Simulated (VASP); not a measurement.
# BeTe in VASP: further runs, part 2 of 2

VASP 6.6.1.

## Step 4: Relaxation of cell and atoms, PBE

This run uses another cell than the first one, of 22.77 Å³/atom, 1.002 times its volume.

INCAR

```
SYSTEM = BeTe
PREC = Accurate ; ENCUT = 600
EDIFF = 1E-6 ; ISMEAR = 0
SIGMA = 0.02 ; LREAL = .FALSE.
LASPH = .TRUE. ; NELM = 80
ALGO = Normal ; ISIF = 3
LWAVE = .FALSE. ; LCHARG = .FALSE.
GGA = PE ; IBRION = 2
NSW = 100 ; EDIFFG = -0.01
```

KPOINTS

```
regular mesh
0
G
  8 8 8
  0 0 0
```

POSCAR

```
BeTe
1.0
    0.0000000000      2.8343140375      2.8343140375
    2.8343140375      0.0000000000      2.8343140375
    2.8343140375      2.8343140375      0.0000000000
Be Te
1 1
Direct
    0.0000000000      0.0000000000      0.0000000000
    0.7500000000      0.7500000000      0.7500000000
```

Launch:

```bash
> cat potpaw_PBE.64/Be/POTCAR potpaw_PBE.64/Te/POTCAR > POTCAR
> mpirun -np 1 vasp_std > vasp.out
```

Run time: 14 s. Hardware: 1 thread of Intel Xeon 6975P-C, shared host; peak memory 0.18 GiB.

The run converged. Its results:

```
Free energy             : -7.6245 eV
Pressure after relaxing : 0.0 GPa
Band gap on the k mesh  : 2.02 eV, indirect (least direct gap 3.63 eV)
```

Final structure:
```
Be Te
1.0
     0.00000    2.83431    2.83431
     2.83431    0.00000    2.83431
     2.83431    2.83431    0.00000
Be Te
1 1
Direct
  0.00000 0.00000 0.00000
  0.75000 0.75000 0.75000
```

Levels at points of the mesh, in eV from the valence-band top:
| k point | band 1 | band 2 | band 3 | band 4 | band 5 | band 6 | band 7 | band 8 |
| --- | --- | --- | --- | --- | --- | --- | --- | --- |
| (0.00, 0.00, 0.00) | -12.17 | 0.00 | 0.00 | 0.00 | 3.63 | 3.63 | 3.63 | 3.68 |
| (0.50, 0.00, 0.00) | -10.87 | -5.42 | -1.10 | -1.10 | 3.02 | 4.60 | 4.60 | 7.82 |
| (0.50, 0.50, 0.00) | -10.40 | -5.01 | -2.57 | -2.57 | 2.02 | 2.69 | 9.58 | 9.58 |

Caveat: the relaxation stopped at its first step, so nothing moved; spin-orbit coupling is left out, which moves the levels of the heavy elements.

## Step 5: Single point, PBE

INCAR

```
SYSTEM = BeTe
ALGO = Normal
EDIFF = 1E-7
ENCUT = 520
GGA = PE
ISIF = 2
ISMEAR = 0
LASPH = .TRUE.
LCHARG = .FALSE.
LREAL = .FALSE.
LWAVE = .FALSE.
NBANDS = 26
NELM = 60
PREC = Accurate
SIGMA = 0.1
```

KPOINTS

```
k-points
0
G
  4 2 2
  0 0 0
```

POSCAR

```
BeTe
1.0
    0.0000000000      2.8319684230      2.8319684230
    5.6639368460      2.8319684230     -2.8319684230
   -5.6639368460      2.8319684230     -2.8319684230
Be Te
4 4
Direct
    0.0000000000      0.5000000000      0.5000000000
    0.5000000000      0.0000000000      0.5000000000
    0.5000000000      0.5000000000      1.0000000000
    0.0000000000      1.0000000000      1.0000000000
    0.5000000000      0.3750000000      0.6250000000
    0.0000000000      0.8750000000      0.6250000000
    0.0000000000      0.3750000000      0.1250000000
    0.5000000000      0.8750000000      0.1250000000
```

Launch:

```bash
> cat potpaw_PBE.64/Be/POTCAR potpaw_PBE.64/Te/POTCAR > POTCAR
> mpirun -np 1 vasp_std > vasp.out
```

Run time: 60 s. Hardware: 1 thread of Intel Xeon 6975P-C, shared host; peak memory 0.28 GiB.

Results (log left out):

```
Free energy            : -30.3663 eV
Pressure               : 0.3 GPa
Band gap on the k mesh : 2.01 eV
```

Levels at points of the mesh, in eV from the valence-band top:
```
           k point  band 13  band 14  band 15  band 16  band 17  band 18  band 19  band 20
(0.00, 0.00, 0.00)    -1.11     0.00     0.00     0.00     2.01     2.68     3.03     3.03
(0.50, 0.00, 0.00)    -3.10    -3.10    -1.18    -1.18     3.74     3.74     5.27     5.27
(0.00, 0.50, 0.00)    -0.66    -0.66    -0.66    -0.66     2.97     2.97     3.27     3.27
(0.50, 0.50, 0.00)    -1.97    -1.97    -1.97    -1.97     2.98     2.98     2.98     2.98
(0.00, 0.50, 0.50)    -1.64    -1.64    -1.18    -1.18     2.62     2.62     3.74     3.74
(0.50, 0.50, 0.50)    -1.11    -1.11    -1.11    -1.11     2.01     2.01     2.68     2.68
```

Caveat: the k points lie up to 0.48 Å⁻¹ apart; spin-orbit coupling is left out, which moves the levels of the heavy elements.

## Step 6: Single point, PBE

INCAR

```
ALGO = Normal
EDIFF = 1E-6
ENCUT = 520
GGA = PE
ISIF = 2
ISMEAR = 0
LASPH = T
LCHARG = F
LREAL = F
LWAVE = F
NBANDS = 26
NELM = 80
PREC = Accurate
SIGMA = 0.1
```

KPOINTS

```
k-points
0
Gamma
  4 2 2
```

POSCAR

```
BeTe
1.0
    0.0005404186      2.8473142050      2.8479188502
    5.6259273078      2.8432194713     -2.8435833439
   -5.6237018821      2.8417504750     -2.8425693768
Be Te
4 4
Direct
   -0.0001553007      0.5001186919      0.5000536206
    0.5002330008      0.0001001797      0.4998732832
    0.4997825339      0.5002060081      1.0000098127
   -0.0000888234      1.0002224627      0.9998852069
    0.5000434145      0.3747975610      0.6251039881
    0.0002414698      0.8747940750      0.6249728592
   -0.0001281734      0.3748911409      0.1251338826
    0.5000718784      0.8748698808      0.1249673467
```

Potentials or basis: VASP PAW PBE potentials, release 64 (Be, Te).

Launch:

```bash
> cat potpaw_PBE.64/Be/POTCAR potpaw_PBE.64/Te/POTCAR > POTCAR
> mpirun -np 1 vasp_std > vasp.out
```

It took 78 s on 1 thread of Intel Xeon 6975P-C, shared host; peak memory 0.29 GiB.

The run converged. Its results:

```yaml
Free_energy: -30.3704 eV
Pressure: 0.1 GPa
Largest_force: 0.008 eV/Å
Band_gap_on_the_k_mesh: 1.93 eV
```

Forces in eV/Å, atoms in the order of the input:
```
Be   0.004  0.000  0.006
Be   0.003 -0.003  0.002
Be   0.002 -0.002  0.005
Be   0.002 -0.001  0.005
Te  -0.003  0.000 -0.005
Te  -0.003  0.003 -0.005
Te  -0.002  0.002 -0.003
Te  -0.003  0.001 -0.006
```

Levels at points of the mesh, in eV from the valence-band top:
```csv
k point,band 14,band 15,band 16,band 17,band 18,band 19
"(0.00, 0.00, 0.00)",-0.07,-0.06,0.00,1.93,2.58,2.97
"(0.50, 0.00, 0.00)",-3.10,-1.27,-1.27,3.64,3.64,5.31
"(0.00, 0.50, 0.00)",-0.73,-0.66,-0.66,2.88,2.88,3.22
"(0.50, 0.50, 0.00)",-1.98,-1.98,-1.98,2.96,2.96,2.97
"(0.00, 0.00, 0.50)",-0.73,-0.67,-0.67,2.88,2.88,3.21
"(0.50, 0.00, 0.50)",-1.98,-1.97,-1.97,2.97,2.97,2.97
"(0.00, 0.50, 0.50)",-1.71,-1.27,-1.27,2.54,2.54,3.63
"(0.50, 0.50, 0.50)",-1.19,-1.09,-1.09,2.00,2.00,2.68
```

Caveat: the k points lie up to 0.48 Å⁻¹ apart; spin-orbit coupling is left out, which moves the levels of the heavy elements. A k mesh can miss the band edges.

## Step 7: The runs side by side

```csv
task,cell,k mesh,cutoff (eV),smearing,gap on the mesh (eV),pressure (GPa)
single point,"a = 4.005 Å, angles 60.0°, 2 atoms",8 × 8 × 8,520,gaussian 0.02 eV,2.01,0.1
relaxation of cell and atoms,"relaxed from a = 3.917 Å, angles 60.0°, 2 atoms",6 × 6 × 6,600,gaussian 0.1 eV,2.02,0.0
relaxation of cell and atoms,"relaxed from a = 4.008 Å, angles 60.0°, 2 atoms",8 × 8 × 8,600,gaussian 0.02 eV,2.02,0.0
single point,"a = 4.005, b = 6.937, c = 6.937 Å, angles 109.5, 90.0, 90.0°, 8 atoms",4 × 2 × 2,520,gaussian 0.1 eV,2.01,0.3
single point,"a = 4.027, b = 6.915, c = 6.912 Å, angles 108.9, 90.0, 90.0°, 8 atoms",4 × 2 × 2,520,gaussian 0.1 eV,1.93,0.1
```

Alike in all rows: level PBE; potentials or basis VASP PAW PBE potentials, release 64 (Be, Te); no spin polarisation.

Caveats: some runs use coarse meshes; spin-orbit coupling is left out, which moves the levels of the heavy elements; the relaxation stopped at its first step, so nothing moved (some runs).

Total energies depend on the potentials used, so only differences within one code and one set of settings carry meaning.
